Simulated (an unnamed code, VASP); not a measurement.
**Two plane-wave programs on NaHgH3**

File POSCAR:

```
NaHgH3
1.0
    3.9322229680      0.0000000000      0.0000000000
    0.0000000000      3.9322229680      0.0000000000
    0.0000000000      0.0000000000      3.9322229680
Na Hg H
1 1 3
Direct
    0.0000000000      0.0000000000      0.0000000000
    0.5000000000      0.5000000000      0.5000000000
    0.0000000000      0.5000000000      0.5000000000
    0.5000000000      0.0000000000      0.5000000000
    0.5000000000      0.5000000000      0.0000000000
```

INCAR.step1

```
PREC = Accurate
ENCUT = 550
ISMEAR = -1
SIGMA = 0.03
LREAL = False
LASPH = True
NELM = 120
NBANDS = 19
GGA = PE
ALGO = Normal
EDIFF = 1E-5
LWAVE = True
LCHARG = False
GGA_COMPAT = False
```

File INCAR.step2:

```
PREC = Accurate
ENCUT = 550
EDIFF = 1E-6
ISMEAR = -1
SIGMA = 0.03
LREAL = False
LASPH = True
NELM = 120
ALGO = Normal
ISIF = 2
LWAVE = False
LCHARG = True
METAGGA = R2SCAN
LMIXTAU = True
LUSE_VDW = True
IVDW_NL = 2
BPARAM = 11.95
CPARAM = 0.0093
LELF = True
LVHAR = True
NBANDS = 19
ISTART = 1
GGA_COMPAT = False
```

Contents of KPOINTS:

```
Automatic mesh
0
Gamma
  8 8 8
```

Input for the unnamed code:

```yaml
crystal:
  lattice:
    - [3.932222968, 0.0, 0.0]
    - [0.0, 3.932222968, 0.0]
    - [0.0, 0.0, 3.932222968]
  atoms:
    - { symbol: Na, position: [0.0, 0.0, 0.0] }
    - { symbol: Hg, position: [0.5, 0.5, 0.5] }
    - { symbol: H, position: [0.0, 0.5, 0.5] }
    - { symbol: H, position: [0.5, 0.0, 0.5] }
    - { symbol: H, position: [0.5, 0.5, 0.0] }
kpoints:
  mp_grid: { grid: [8, 8, 8] }
  band_path:
    path: [[0.0, 0.0, 0.0], [0.0, 0.5, 0.0], [0.5, 0.5, 0.0], [0.5, 0.5, 0.5]]
    npoints: 1
hamiltonian:
  xc: r2scan
  dispersion: rvv10
scf:
  occupations: { method: fermi_dirac, width: 0.03 }
  n_extra_bands: 5
output:
  forces: true
  stress: true
  eigenvalues: true
```

Alike in both runs: task single point; functional r2SCAN; dispersion rVV10; k mesh 8 × 8 × 8; occupations fermi-dirac, width 0.03 eV; no spin polarisation.

|  | VASP | unnamed code |
| --- | --- | --- |
| version | VASP 6.6.1 | unnamed code |
| potentials or method | VASP PAW PBE potentials, release 64 (Na_pv, Hg, H) | plane waves, PAW |
| plane-wave cutoff (eV) | 550 | 500 |
| valence electrons in the cell | 22 | 32 |

|  | VASP | unnamed code | unnamed code less VASP |
| --- | --- | --- | --- |
| pressure (GPa) | 0.3 | 0.3 | -0.06 |

VASP's potentials were made for PBE, not for r2SCAN. VASP's potentials hold 22 valence electrons a cell and the unnamed code's 32, so a difference there can come from the potentials and not from the codes.

Spin-orbit coupling is off throughout.

Cost of the runs:

- unnamed code: 5.9 s of wall time on 2 threads of an Arm Neoverse V2, started by `dft run input.yaml --threads 2 --pin off --max-ram 2211MiB --backend cpu --events-out ev --progress --plain --runs-dir out`.

Each time is that of a single run on a host shared with other jobs, which can slow it. A time includes anything else that the run computed. The unnamed code was a development build.
